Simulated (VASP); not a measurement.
# AgPdF3 (Pm-3m) in VASP: further runs

AgPdF3 is run at these levels: PBEsol; tasks: single point, relaxation of cell and atoms.

Program: VASP 6.6.1. These are calculated values, not measurements. Logs are shortened: lines on timing, memory, paths and dates and some standing lists are left out, and cuts for length are marked.

### 1 The cell of the first run

The structure is cubic, space group Pm-3m (No. 221). The conventional cell has a = 4.159 Å, b = 4.159 Å, c = 4.159 Å, α = 90.00°, β = 90.00°, γ = 90.00°. Ag (site symmetry m-3m) has 12 F at 2.94 Å and 8 Pd at 3.60 Å within 3.9 Å. Pd (site symmetry m-3m) has 6 F at 2.08 Å within 2.8 Å. F (site symmetry 4/mmm) has 2 Pd at 2.08 Å within 2.8 Å.

### 2 Single point, PBEsol

File INCAR:

```
SYSTEM = AgPdF3
PREC = Accurate
ENCUT = 520
EDIFF = 1E-7
ISMEAR = -1
SIGMA = 0.03
LREAL = .False.
LASPH = .True.
NELM = 100
ALGO = Normal
ISIF = 2
LWAVE = .False.
LCHARG = .True.
GGA = PS
LELF = .True.
LVHAR = .True.
NBANDS = 29
```

File KPOINTS:

```
regular mesh
0
Gamma
  6 6 6
  0 0 0
```

File POSCAR:

```
AgPdF3
1.0
    4.1592851748      0.0000000000      0.0000000000
    0.0000000000      4.1592851748      0.0000000000
    0.0000000000      0.0000000000      4.1592851748
Ag Pd F
1 1 3
Direct
    0.0000000000      0.0000000000      0.0000000000
    0.5000000000      0.5000000000      0.5000000000
    0.0000000000      0.5000000000      0.5000000000
    0.5000000000      0.0000000000      0.5000000000
    0.5000000000      0.5000000000      0.0000000000
```

Potentials or basis: VASP PAW PBE potentials, release 64 (Ag, Pd, F).

Started as:

```console
cat potpaw_PBE.64/Ag/POTCAR potpaw_PBE.64/Pd/POTCAR potpaw_PBE.64/F/POTCAR > POTCAR
mpirun -np 1 vasp_std > vasp.out
```

OUTCAR:

```text
SYSTEM = AgPdF3
   PREC = Accurate
   ENCUT = 520
   EDIFF = 1E-7
   ISMEAR = -1
   LREAL = .False.
   LASPH = .True.
   NELM = 100
   ISIF = 2
   GGA = PS

 ion  position               nearest neighbor table
   1  0.000  0.000  0.000-
   2  0.500  0.500  0.500-   3 2.08   4 2.08   5 2.08   5 2.08   4 2.08   3 2.08
   3  0.000  0.500  0.500-   2 2.08   2 2.08
   4  0.500  0.000  0.500-   2 2.08   2 2.08
   5  0.500  0.500  0.000-   2 2.08   2 2.08

  LATTYP: Found a simple cubic cell.
 ALAT       =     4.1592851748

  Lattice vectors:

 A1 = (   4.1592851748,   0.0000000000,   0.0000000000)
 A2 = (   0.0000000000,   4.1592851748,   0.0000000000)
 A3 = (   0.0000000000,   0.0000000000,   4.1592851748)

Analysis of symmetry for initial positions (statically):
=====================================================================
 Subroutine PRICEL returns:
 Original cell was already a primitive cell.

 Routine SETGRP: Setting up the symmetry group for a
 simple cubic supercell.

 Subroutine GETGRP returns: Found 48 space group operations
 (whereof 48 operations were pure point group operations)
 out of a pool of 48 trial point group operations.

The static configuration has the point symmetry O_h .

Analysis of symmetry for dynamics (positions and initial velocities):
=====================================================================
 Subroutine PRICEL returns:
 Original cell was already a primitive cell.

 Routine SETGRP: Setting up the symmetry group for a
 simple cubic supercell.

 Subroutine GETGRP returns: Found 48 space group operations
 (whereof 48 operations were pure point group operations)
 out of a pool of 48 trial point group operations.

The dynamic configuration has the point symmetry O_h .

 Subroutine INISYM returns: Found 48 space group operations
 (whereof 48 operations are pure point group operations),
 and found     1 'primitive' translations

----------------------------------------------------------------------------------------

                                     Primitive cell

  volume of cell :      71.9542

  direct lattice vectors                    reciprocal lattice vectors
     4.159285175  0.000000000  0.000000000     0.240425928  0.000000000  0.000000000
     0.000000000  4.159285175  0.000000000     0.000000000  0.240425928  0.000000000
     0.000000000  0.000000000  4.159285175     0.000000000  0.000000000  0.240425928

  length of vectors
     4.159285175  4.159285175  4.159285175     0.240425928  0.240425928  0.240425928

  position of ions in fractional coordinates (direct lattice)
     0.000000000  0.000000000  0.000000000
     0.500000000  0.500000000  0.500000000
     0.000000000  0.500000000  0.500000000
     0.500000000  0.000000000  0.500000000
     0.500000000  0.500000000  0.000000000

  ion indices of the primitive-cell ions
   primitive index   ion index
                 1           1
                 2           2
                 3           3
                 4           4
                 5           5

----------------------------------------------------------------------------------------

 KPOINTS: regular mesh

Automatic generation of k-mesh.
 Grid dimensions read from file:
 generate k-points for:    6    6    6

 Generating k-lattice:

  Cartesian coordinates                     Fractional coordinates (reciprocal lattice)
     0.040070988  0.000000000  0.000000000     0.166666667  0.000000000  0.000000000
     0.000000000  0.040070988  0.000000000     0.000000000  0.166666667  0.000000000
     0.000000000  0.000000000  0.040070988     0.000000000  0.000000000  0.166666667

  Length of vectors
     0.040070988  0.040070988  0.040070988

  Shift w.r.t. Gamma in fractional coordinates (k-lattice)
     0.000000000  0.000000000  0.000000000

 Subroutine IBZKPT returns following result:
 ===========================================

 Found     20 irreducible k-points:

 Following reciprocal coordinates:
            Coordinates               Weight
  0.000000  0.000000  0.000000      1.000000
  0.166667  0.000000  0.000000      6.000000
  0.333333  0.000000  0.000000      6.000000
  0.500000  0.000000  0.000000      3.000000
  0.166667  0.166667  0.000000     12.000000
  0.333333  0.166667  0.000000     24.000000
[... 12 lines left out ...]
  0.500000  0.500000  0.333333      6.000000
  0.500000  0.500000  0.500000      1.000000
   k-points           NKPTS =     20   k-points in BZ     NKDIM =     20   number of bands    NBANDS=     29
   number of dos      NEDOS =    301   number of ions     NIONS =      5
   total plane-waves  NPLWV =  32768
   dimension x,y,z NGX =    32 NGY =   32 NGZ =   32
   dimension x,y,z NGXF=    64 NGYF=   64 NGZF=   64
   ions per type =               1   1   3
   NGX,Y,Z   is equivalent  to a cutoff of  12.79, 12.79, 12.79 a.u.
   NGXF,Y,Z  is equivalent  to a cutoff of  25.58, 25.58, 25.58 a.u.
 SYSTEM =  AgPdF3
   PREC   = accura    normal or accurate (medium, high low for compatibility)
   ISTART =      0    job   : 0-new  1-cont  2-samecut
   ICHARG =      2    charge: 1-file 2-atom 10-const
   ISPIN  =      1    spin polarized calculation?
   LNONCOLLINEAR =      F non collinear calculations
   LSORBIT =      F    spin-orbit coupling
   LASPH  =      T    aspherical Exc in radial PAW
   ENCUT  =  520.0 eV  38.22 Ry    6.18 a.u.   7.73  7.73  7.73*2*pi/ulx,y,z
   NELM   =    100;   NELMIN=  2; NELMDL= -5     # of ELM steps
   EDIFF  = 0.1E-06   stopping-criterion for ELM
   LREAL  =      F    real-space projection
   EDIFFG = 0.1E-05   stopping-criterion for IOM
   NSW    =      0    number of steps for IOM
   IBRION =     -1    ionic relax: 0-MD 1-quasi-New 2-CG
   NFREE  =      0    steps in history (QN), initial steepest desc. (CG)
   ISIF   =      2    stress and relaxation
   ISYM   =      2    0-nonsym 1-usesym 2-fastsym
   POTIM  = 0.5000    time-step for ionic-motion
   TEBEG  =    0.0;   TEEND  =   0.0 temperature during run
   PSTRESS=    0.0 pullay stress
   NELECT =      42.0000    total number of electrons
   NUPDOWN=      -1.0000    fix difference up-down
   EMIN   =  10.00;   EMAX   =-10.00  energy-range for DOS
   EFERMI =   0.00;   METHOD = LEGACY
   ISMEAR =    -1;   SIGMA  =   0.03  broadening in eV -4-tet -1-fermi 0-gaus
   EFERMI_NEDOS =   21; number of points for ismear=-14 and -15
   IALGO  =     38    algorithm
   IMIX   =      4    mixing-type and parameters
     AMIX     =   0.40;   BMIX     =  1.00
     AMIX_MAG =   1.60;   BMIX_MAG =  1.00
  volume/ion in A,a.u.               =      14.39        97.11
  Fermi-wavevector in a.u.,A,eV,Ry     =   1.368167  2.585461 25.468500  1.871882
  Thomas-Fermi vector in A             =   2.494155
   LORBIT       =      0    0 simple, 1 ext, 2 COOP (PROOUT), +10 PAW based schemes
   GGA     = PS    functional components
   LHFCALC =     F    Hartree Fock is set to
   AEXX    =    0.0000 exact exchange contribution
   IVDW    =     0    specifies the selected vdW correction
   LEPSILON=     F    determine dielectric tensor
   LRPA    =     F    only Hartree local field effects (RPA)
 non-spin polarized calculation
  energy-cutoff  :      520.00
  volume of cell :       71.95
 maximum number of plane-waves:      1956
 NGX is ok and might be reduce to    32

 number of electron      42.0000013 magnetization

 Free energy of the ion-electron system (eV)
  ---------------------------------------------------
  ext. energy  EPLUGINS =         0.00000000
  ---------------------------------------------------
  free energy    TOTEN  =       -19.59185291 eV

  energy without entropy =      -19.58590161  energy(sigma->0) =      -19.58887726

 E-fermi :   3.6022     XC(G=0): -10.5569

 val. band max:        3.5723331334   @ k =   0.5000   0.3333   0.1667
 cond. band min:       3.6640343582   @ k =   0.5000   0.5000   0.1667
 fundamental gap:      0.0917012248
 Fermi energy:         3.6021666770

 k-point     1 :       0.0000    0.0000    0.0000
  band No.  band energies     occupation
      1     -20.1261      2.00000
      2     -19.7164      2.00000
      3     -19.7164      2.00000
      4      -2.5085      2.00000
      5      -2.5085      2.00000
      6      -2.5085      2.00000
[... 21 lines left out ...]
     28      14.3861      0.00000
     29      14.3861      0.00000

 k-point     2 :       0.1667    0.0000    0.0000
  band No.  band energies     occupation
      1     -20.0897      2.00000
      2     -19.7154      2.00000
      3     -19.7122      2.00000
      4      -2.8789      2.00000
      5      -2.4862      2.00000
      6      -2.4862      2.00000
[... 21 lines left out ...]
     28      14.6052      0.00000
     29      15.7911      0.00000

 k-point     3 :       0.3333    0.0000    0.0000
  band No.  band energies     occupation
      1     -20.0180      2.00000
      2     -19.7128      2.00000
      3     -19.7026      2.00000
      4      -3.5813      2.00000
      5      -2.4210      2.00000
      6      -2.4210      2.00000
[... 21 lines left out ...]
     28      15.1213      0.00000
     29      16.5042      0.00000

 k-point     4 :       0.5000    0.0000    0.0000
  band No.  band energies     occupation
      1     -19.9819      2.00000
      2     -19.7115      2.00000
      3     -19.6968      2.00000
      4      -3.9028      2.00000
      5      -2.3677      2.00000
      6      -2.3677      2.00000
[... 469 lines left out ...]
     28      13.5413      0.00000
     29      14.6112      0.00000

 k-point    19 :       0.5000    0.5000    0.3333
  band No.  band energies     occupation
      1     -19.7242      2.00000
      2     -19.6841      2.00000
      3     -19.6841      2.00000
      4      -3.9779      2.00000
      5      -3.8146      2.00000
      6      -3.5081      2.00000
[... 21 lines left out ...]
     28      13.8486      0.00000
     29      13.8486      0.00000

 k-point    20 :       0.5000    0.5000    0.5000
  band No.  band energies     occupation
      1     -19.6827      2.00000
      2     -19.6827      2.00000
      3     -19.6827      2.00000
      4      -4.0306      2.00000
      5      -3.8131      2.00000
      6      -3.8131      2.00000
[... 21 lines left out ...]
     28      12.8388      0.00000
     29      12.8388      0.00000

------------------------ aborting loop because EDIFF is reached ----------------------------------------

  FORCE on cell =-STRESS in cart. coord.  units (eV):
  Direction    XX          YY          ZZ          XY          YZ          ZX
  --------------------------------------------------------------------------------------
  -------------------------------------------------------------------------------------
  Total       -0.0951050     -0.0951050     -0.0951050      0.0000000     -0.0000000      0.0000000
  in kB       -2.1176674     -2.1176674     -2.1176674      0.0000000     -0.0000000      0.0000000
  external PRESSURE =      -2.1176674 kB  Pullay stress =       0.0000000 kB

 VOLUME and BASIS-vectors are now :
 -----------------------------------------------------------------------------
  energy-cutoff  :      520.00
  volume of cell :       71.95
      direct lattice vectors                 reciprocal lattice vectors
     4.159285175  0.000000000  0.000000000     0.240425928  0.000000000  0.000000000
     0.000000000  4.159285175  0.000000000     0.000000000  0.240425928  0.000000000
     0.000000000  0.000000000  4.159285175     0.000000000  0.000000000  0.240425928

 POSITION                                       TOTAL-FORCE (eV/Angst)
 -----------------------------------------------------------------------------------
      0.00000      0.00000      0.00000         0.000000      0.000000      0.000000
      2.07964      2.07964      2.07964         0.000000      0.000000      0.000000
      0.00000      2.07964      2.07964         0.000000      0.000000      0.000000
      2.07964      0.00000      2.07964         0.000000      0.000000      0.000000
      2.07964      2.07964      0.00000         0.000000      0.000000      0.000000
 -----------------------------------------------------------------------------------
    total drift:                                0.000000     -0.000000     -0.000000

  FREE ENERGIE OF THE ION-ELECTRON SYSTEM (eV)
  ---------------------------------------------------
  free  energy   TOTEN  =       -19.5918529061 eV

  energy  without entropy=      -19.5859016130  energy(sigma->0) =      -19.58887726
```

Run time: 30 s. Hardware: 1 thread of Intel Xeon (Emerald Rapids), shared host; peak memory 0.2 GiB.

Results:

```yaml
Free_energy: -19.5919 eV
Pressure: -0.2 GPa
Band_gap_on_the_k_mesh: zero (bands 21 and 22 overlap by 3.24 eV)
```

Caveat: the PAW data sets were made with another functional, which shifts forces and pressure a little.

### 3 Relaxation of cell and atoms, PBEsol

This run uses another cell than the first one, of 13.20 Å³/atom.

File INCAR:

```
PREC = Accurate
ENCUT = 600
EDIFF = 1E-6
ISMEAR = -1
SIGMA = 0.03
LREAL = F
LASPH = T
NELM = 60
ALGO = Normal
ISIF = 3
LWAVE = F
LCHARG = F
GGA = PS
IBRION = 2
NSW = 100
EDIFFG = -0.01
```

File KPOINTS:

```
Automatic mesh
0
Gamma
  6 6 6
```

Edit POSCAR of step 2 so:

```diff
@@ -2,5 +2,5 @@
 1.0
-    4.1592851748      0.0000000000      0.0000000000
-    0.0000000000      4.1592851748      0.0000000000
-    0.0000000000      0.0000000000      4.1592851748
+    4.0413422200      0.0000000000      0.0000000000
+    0.0000000000      4.0413422200      0.0000000000
+    0.0000000000      0.0000000000      4.0413422200
 Ag Pd F
```

Potentials or basis: VASP PAW PBE potentials, release 64 (Ag, Pd, F).

Started as:

```console
cat potpaw_PBE.64/Ag/POTCAR potpaw_PBE.64/Pd/POTCAR potpaw_PBE.64/F/POTCAR > POTCAR
mpirun -np 1 vasp_std > vasp.out
```

It took 59 s on 1 thread of Intel Xeon (Emerald Rapids), shared host; peak memory 0.21 GiB.

The run converged. Its results:

```
Free energy                           : -19.5837 eV
Relaxed volume                        : 14.36 Å³/atom
Relaxed cell                          : a = 4.157 Å, b = 4.157 Å, c = 4.157 Å, α = 90.00°, β = 90.00°, γ = 90.00°
Space group after relaxing (to 0.1 Å) : Pm-3m (No. 221)
Energy gained by relaxing             : 31.4 meV/atom
Ionic steps                           : 3
Pressure after relaxing               : 0.0 GPa
Band gap on the k mesh                : zero (bands 21 and 22 overlap by 3.25 eV)
```

The path:
| step | energy change (eV) | largest force (eV/Å) | pressure (GPa) | volume (Å³) |
| --- | --- | --- | --- | --- |
| 1 | 0.0000 | 0.0000 | 9.29 | 66.01 |
| 2 | -0.1450 | 0.0000 | -2.07 | 73.59 |
| 3 | -0.1571 | 0.0000 | -0.02 | 71.82 |

Final structure:
```
Ag Pd F
1.0
     4.15662    0.00000    0.00000
     0.00000    4.15662    0.00000
     0.00000    0.00000    4.15662
Ag Pd F
1 1 3
Direct
  0.00000 0.00000 0.00000
  0.50000 0.50000 0.50000
  0.00000 0.50000 0.50000
  0.50000 0.00000 0.50000
  0.50000 0.50000 0.00000
```

Levels at points of the mesh, in eV from the Fermi level:
| k point | band 18 | band 19 | band 20 | band 21 | band 22 | band 23 | band 24 | band 25 |
| --- | --- | --- | --- | --- | --- | --- | --- | --- |
| (0.00, 0.00, 0.00) | -2.11 | -2.11 | -2.11 | -1.45 | -1.45 | -0.68 | 7.30 | 8.80 |
| (0.50, 0.00, 0.00) | -2.23 | -1.45 | -1.28 | -1.28 | 0.16 | 1.78 | 3.95 | 8.98 |
| (0.50, 0.50, 0.00) | -1.27 | -1.27 | -0.79 | -0.67 | 1.80 | 2.59 | 5.28 | 5.28 |
| (0.50, 0.50, 0.50) | -0.81 | -0.81 | -0.81 | 1.80 | 1.80 | 2.05 | 7.04 | 7.04 |

Caveat: the PAW data sets were made with another functional, which shifts forces and pressure a little.

The gap in the log of VASP goes by the Fermi energy; the results here count the filled bands.